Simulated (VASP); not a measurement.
# GaP in VASP: notebook, part 2 of 2

VASP 6.6.1.

## 3. Single point, PBE+D3(BJ)

This run uses another cell than the first one.

INCAR reads:

```
PREC = Accurate
ENCUT = 400
EDIFF = 1E-6
ISMEAR = 0
SIGMA = 0.02
LREAL = False
LASPH = True
NELM = 120
ALGO = Normal
ISIF = 2
LWAVE = False
LCHARG = False
LDIPOL = True
IDIPOL = 3
DIPOL = 0.5 0.5 0.500
GGA = PE
IVDW = 12
NBANDS = 16
GGA_COMPAT = False
NELMDL = -8
```

KPOINTS reads:

```
regular mesh
0
Gamma
  9 9 1
```

POSCAR reads:

```
GaP
1.0
    4.0360000000      0.0000000000      0.0000000000
   -2.0180000000      3.4952785297      0.0000000000
    0.0000000000      0.0000000000     28.0000000000
Ga P
1 1
Direct
    0.3333333333      0.6666666667      0.5076607143
    0.6666666667      0.3333333333      0.4923392857
```

Potentials or basis: VASP PAW PBE potentials, release 64 (Ga_d, P).

The run is started by

```bash
cat potpaw_PBE.64/Ga_d/POTCAR potpaw_PBE.64/P/POTCAR > POTCAR
mpirun -np 1 vasp_std > vasp.out
```

OUTCAR:

```text
PREC = Accurate
   ENCUT = 400
   EDIFF = 1E-6
   ISMEAR = 0
   LREAL = False
   LASPH = True
   NELM = 120
   ISIF = 2
   GGA = PE
   IVDW = 12
   NELMDL = -8
 IVDW          = 12

 ion  position               nearest neighbor table
   1  0.333  0.667  0.508-   2 2.37   2 2.37   2 2.37
   2  0.667  0.333  0.492-   1 2.37   1 2.37   1 2.37

  LATTYP: Found a hexagonal cell.
 ALAT       =     4.0360000000
 C/A-ratio  =     6.9375619425

  Lattice vectors:

 A1 = (   4.0360000000,   0.0000000000,   0.0000000000)
 A2 = (  -2.0180000000,   3.4952785297,   0.0000000000)
 A3 = (   0.0000000000,   0.0000000000,  28.0000000000)

Analysis of symmetry for initial positions (statically):
=====================================================================
 Subroutine PRICEL returns:
 Original cell was already a primitive cell.

 Routine SETGRP: Setting up the symmetry group for a
 hexagonal supercell.

 Subroutine GETGRP returns: Found  6 space group operations
 (whereof  6 operations were pure point group operations)
 out of a pool of 24 trial point group operations.

The static configuration has the point symmetry C_3v.

Analysis of symmetry for dynamics (positions and initial velocities):
=====================================================================
 Subroutine PRICEL returns:
 Original cell was already a primitive cell.

 Routine SETGRP: Setting up the symmetry group for a
 hexagonal supercell.

 Subroutine GETGRP returns: Found  6 space group operations
 (whereof  6 operations were pure point group operations)
 out of a pool of 24 trial point group operations.

The dynamic configuration has the point symmetry C_3v.

 Subroutine INISYM returns: Found  6 space group operations
 (whereof  6 operations are pure point group operations),
 and found     1 'primitive' translations

----------------------------------------------------------------------------------------

                                     Primitive cell

  volume of cell :     394.9944

  direct lattice vectors                    reciprocal lattice vectors
     4.036000000  0.000000000  0.000000000     0.247770069  0.143050116  0.000000000
    -2.018000000  3.495278530  0.000000000     0.000000000  0.286100233  0.000000000
     0.000000000  0.000000000 28.000000000     0.000000000  0.000000000  0.035714286

  length of vectors
     4.036000000  4.036000000 28.000000000     0.286100233  0.286100233  0.035714286

  position of ions in fractional coordinates (direct lattice)
     0.333333333  0.666666667  0.507660714
     0.666666667  0.333333333  0.492339286

  ion indices of the primitive-cell ions
   primitive index   ion index
                 1           1
                 2           2

----------------------------------------------------------------------------------------

 KPOINTS: regular mesh

Automatic generation of k-mesh.
 Grid dimensions read from file:
 generate k-points for:    9    9    1

 Generating k-lattice:

  Cartesian coordinates                     Fractional coordinates (reciprocal lattice)
[... 23 lines left out ...]
  0.222222  0.111111  0.000000     12.000000
  0.333333  0.111111  0.000000     12.000000
  0.444444  0.111111  0.000000      6.000000
  0.222222  0.222222  0.000000      6.000000
  0.333333  0.222222  0.000000     12.000000
  0.333333  0.333333  0.000000      2.000000
   k-points           NKPTS =     12   k-points in BZ     NKDIM =     12   number of bands    NBANDS=     16
   number of dos      NEDOS =    301   number of ions     NIONS =      2
   total plane-waves  NPLWV = 150528
   dimension x,y,z NGX =    28 NGY =   28 NGZ =  192
   dimension x,y,z NGXF=    56 NGYF=   56 NGZF=  384
   ions per type =               1   1
   NGX,Y,Z   is equivalent  to a cutoff of  11.53, 11.53, 11.40 a.u.
   NGXF,Y,Z  is equivalent  to a cutoff of  23.07, 23.07, 22.80 a.u.
 SYSTEM =  unknown system
   PREC   = accura    normal or accurate (medium, high low for compatibility)
   ISTART =      0    job   : 0-new  1-cont  2-samecut
   ICHARG =      2    charge: 1-file 2-atom 10-const
   ISPIN  =      1    spin polarized calculation?
   LNONCOLLINEAR =      F non collinear calculations
   LSORBIT =      F    spin-orbit coupling
   LASPH  =      T    aspherical Exc in radial PAW
   ENCUT  =  400.0 eV  29.40 Ry    5.42 a.u.   6.58  6.58 45.66*2*pi/ulx,y,z
   NELM   =    120;   NELMIN=  2; NELMDL= -8     # of ELM steps
   EDIFF  = 0.1E-05   stopping-criterion for ELM
   LREAL  =      F    real-space projection
   EDIFFG = 0.1E-04   stopping-criterion for IOM
   NSW    =      0    number of steps for IOM
   IBRION =     -1    ionic relax: 0-MD 1-quasi-New 2-CG
   NFREE  =      0    steps in history (QN), initial steepest desc. (CG)
   ISIF   =      2    stress and relaxation
   ISYM   =      2    0-nonsym 1-usesym 2-fastsym
   POTIM  = 0.5000    time-step for ionic-motion
   TEBEG  =    0.0;   TEEND  =   0.0 temperature during run
   PSTRESS=    0.0 pullay stress
   NELECT =      18.0000    total number of electrons
   NUPDOWN=      -1.0000    fix difference up-down
   EMIN   =  10.00;   EMAX   =-10.00  energy-range for DOS
   EFERMI =   0.00;   METHOD = LEGACY
   ISMEAR =     0;   SIGMA  =   0.02  broadening in eV -4-tet -1-fermi 0-gaus
   EFERMI_NEDOS =   21; number of points for ismear=-14 and -15
   IALGO  =     38    algorithm
   IMIX   =      4    mixing-type and parameters
     AMIX     =   0.40;   BMIX     =  1.00
     AMIX_MAG =   1.60;   BMIX_MAG =  1.00
  volume/ion in A,a.u.               =     197.50      1332.78
  Fermi-wavevector in a.u.,A,eV,Ry     =   0.584748  1.105013  4.652242  0.341930
  Thomas-Fermi vector in A             =   1.630565
   LORBIT       =      0    0 simple, 1 ext, 2 COOP (PROOUT), +10 PAW based schemes
   GGA     = PE    functional components
   LHFCALC =     F    Hartree Fock is set to
   AEXX    =    0.0000 exact exchange contribution
   IVDW    =    12    specifies the selected vdW correction
   LEPSILON=     F    determine dielectric tensor
   LRPA    =     F    only Hartree local field effects (RPA)
 non-spin polarized calculation
 Gauss-broadening in eV      SIGMA  =   0.02
  energy-cutoff  :      400.00
  volume of cell :      394.99
 maximum number of plane-waves:      7247
 NGX is ok and might be reduce to    28
   NGX = 13   NGY = 13   NGZ = 91

 dipolmoment           0.000000      0.000000      0.000001 electrons x Angstroem

 number of electron      18.0000015 magnetization

 dipolmoment           0.000000      0.000000     -0.062313 electrons x Angstroem

 Free energy of the ion-electron system (eV)
  ---------------------------------------------------
  ext. energy  EPLUGINS =         0.00000000
  ---------------------------------------------------
  free energy    TOTEN  =        -8.16679956 eV

  energy without entropy =       -8.16679956  energy(sigma->0) =       -8.16679956

 E-fermi :  -4.2334     XC(G=0):  -1.5346

 val. band max:       -4.3533029582   @ k =   0.3333   0.3333   0.0000
 cond. band min:      -3.4206568282   @ k =   0.0000   0.0000   0.0000
 fundamental gap:      0.9326461300
 Fermi energy:        -4.2333849625

 k-point     1 :       0.0000    0.0000    0.0000
  band No.  band energies     occupation
      1     -18.8832      2.00000
      2     -18.7726      2.00000
      3     -18.7726      2.00000
      4     -18.7225      2.00000
      5     -18.7225      2.00000
      6     -14.9500      2.00000
[... 205 lines left out ...]
      3     -18.7733      2.00000
      4     -18.7351      2.00000
      5     -18.6961      2.00000
      6     -13.2134      2.00000
[... 8 lines left out ...]
     15       3.3607      0.00000
     16       3.8841      0.00000

------------------------ aborting loop because EDIFF is reached ----------------------------------------

 vacuum level on the upper side and lower side of the slab       (xc-potential included)        -0.399         0.385

 Edisp (eV)   -0.23549

 E8    (eV) :    -0.1064

  FORCE on cell =-STRESS in cart. coord.  units (eV):
  Direction    XX          YY          ZZ          XY          YZ          ZX
  --------------------------------------------------------------------------------------
  -------------------------------------------------------------------------------------
  Total      -2.75608    -2.75608    -0.13409     0.00000     0.00000    -0.00000
  in kB     -11.17922   -11.17922    -0.54391     0.00000     0.00000    -0.00000
  external pressure =       -7.63 kB  Pullay stress =        0.00 kB

 VOLUME and BASIS-vectors are now :
 -----------------------------------------------------------------------------
  energy-cutoff  :      400.00
  volume of cell :      394.99
      direct lattice vectors                 reciprocal lattice vectors
     4.036000000  0.000000000  0.000000000     0.247770069  0.143050116  0.000000000
    -2.018000000  3.495278530  0.000000000     0.000000000  0.286100233  0.000000000
     0.000000000  0.000000000 28.000000000     0.000000000  0.000000000  0.035714286

 POSITION                                       TOTAL-FORCE (eV/Angst)
 -----------------------------------------------------------------------------------
     -0.00000      2.33019     14.21450        -0.000000     -0.000000     -0.183912
      2.01800      1.16509     13.78550         0.000000      0.000000      0.183912
 -----------------------------------------------------------------------------------
    total drift:                                0.000004     -0.000002      0.000975

  FREE ENERGIE OF THE ION-ELECTRON SYSTEM (eV)
  ---------------------------------------------------
  free  energy   TOTEN  =        -8.4022945302 eV

  energy  without entropy=       -8.4022945302  energy(sigma->0) =       -8.40229453

 vacuum level on the upper side and lower side of the slab         0.589         1.389
```

OSZICAR:

```text
N       E                     dE             d eps       ncg     rms          rms(c)
DAV:   1     0.685599439028E+02    0.68560E+02   -0.63193E+03   480   0.650E+02
DAV:   2    -0.147431266225E+01   -0.70034E+02   -0.68425E+02   480   0.152E+02
DAV:   3    -0.833215090957E+01   -0.68578E+01   -0.68109E+01   504   0.474E+01
[... 18 lines left out ...]
DAV:  22    -0.816678164468E+01   -0.90709E-05   -0.21146E-07   352   0.251E-03    0.120E-03
DAV:  23    -0.816679503774E+01   -0.13393E-04   -0.67138E-07   344   0.206E-03    0.341E-04
DAV:  24    -0.816679752292E+01   -0.24852E-05   -0.42677E-08   400   0.104E-03    0.334E-04
DAV:  25    -0.816679936120E+01   -0.18383E-05   -0.41238E-08   368   0.122E-03    0.206E-04
DAV:  26    -0.816679955536E+01   -0.19416E-06   -0.40824E-09   416   0.378E-04
   1 F= -.84022945E+01 E0= -.84022945E+01  d E =-.678828E-19
```

Run time: 2.1 min. Hardware: 1 thread of Intel Xeon 8481C, shared host; peak memory 0.4 GiB.

What came out:

```
Free energy                : -8.4023 eV
Largest force              : 0.184 eV/Å
Band gap on the k mesh     : 0.93 eV (least direct gap 1.47 eV)
Dispersion energy per atom : -0.118 eV
```

Forces on the atoms (eV/Å):
```
Ga   0.000  0.000 -0.184
P    0.000  0.000  0.184
```

## 4. Single point, PBE+D3(BJ)

This run uses another cell than the first one.

INCAR reads:

```
PREC = Accurate
ENCUT = 400
EDIFF = 1E-6
ISMEAR = 0
SIGMA = 0.02
LREAL = F
LASPH = T
NELM = 120
ALGO = Normal
ISIF = 2
LWAVE = F
LCHARG = T
LDIPOL = T
IDIPOL = 3
DIPOL = 0.5 0.5 0.500
GGA = PE
IVDW = 12
LELF = T
LVHAR = T
LVACPOTAV = T
NBANDS = 16
GGA_COMPAT = F
NELMDL = -8
```

KPOINTS reads:

```
Automatic mesh
0
Gamma
  9 9 1
```

POSCAR reads:

```
GaP
1.0
    3.8370000000      0.0000000000      0.0000000000
   -1.9185000000      3.3229394743      0.0000000000
    0.0000000000      0.0000000000     28.0000000000
Ga P
1 1
Direct
    0.3333333333      0.6666666667      0.5051071429
    0.6666666667      0.3333333333      0.4948928571
```

The run is started by

```bash
cat potpaw_PBE.64/Ga_d/POTCAR potpaw_PBE.64/P/POTCAR > POTCAR
mpirun -np 1 vasp_std > vasp.out
```

It took 1.8 min on 1 thread of Intel Xeon (Emerald Rapids), shared host; peak memory 0.4 GiB.

It converged, with:

* Free energy: -8.4950 eV
* Largest force: 0.155 eV/Å
* Band gap on the k mesh: 1.92 eV (least direct gap 2.30 eV)
* Dispersion energy per atom: -0.133 eV

Forces in eV/Å, atoms in the order of the input:
```
Ga   0.000  0.000  0.155
P    0.000  0.000 -0.155
```

Levels at points of the mesh, in eV from the valence-band top:
```
           k point  band 7  band 8  band 9  band 10  band 11  band 12
(0.00, 0.00, 0.00)   -2.34   -0.53   -0.53     1.92     3.96     4.85
```

## 5. The runs side by side

| cell | gap on the mesh (eV) | largest force (eV/Å) |
| --- | --- | --- |
| a = 3.887, b = 3.887, c = 28.000 Å, angles 90.0, 90.0, 120.0°, 2 atoms, atomic positions A | 1.78 | 0.06 |
| a = 4.036, b = 4.036, c = 28.000 Å, angles 90.0, 90.0, 120.0°, 2 atoms, atomic positions A | 0.93 | 0.18 |
| a = 3.837, b = 3.837, c = 28.000 Å, angles 90.0, 90.0, 120.0°, 2 atoms, atomic positions B | 1.92 | 0.16 |

Alike in all rows: task single point; level PBE+D3(BJ); potentials or basis VASP PAW PBE potentials, release 64 (Ga_d, P); no spin polarisation; k mesh 9 × 9 × 1; cutoff (eV) 400; smearing gaussian 0.02 eV.

Total energies depend on the potentials used, so only differences within one code and one set of settings carry meaning.
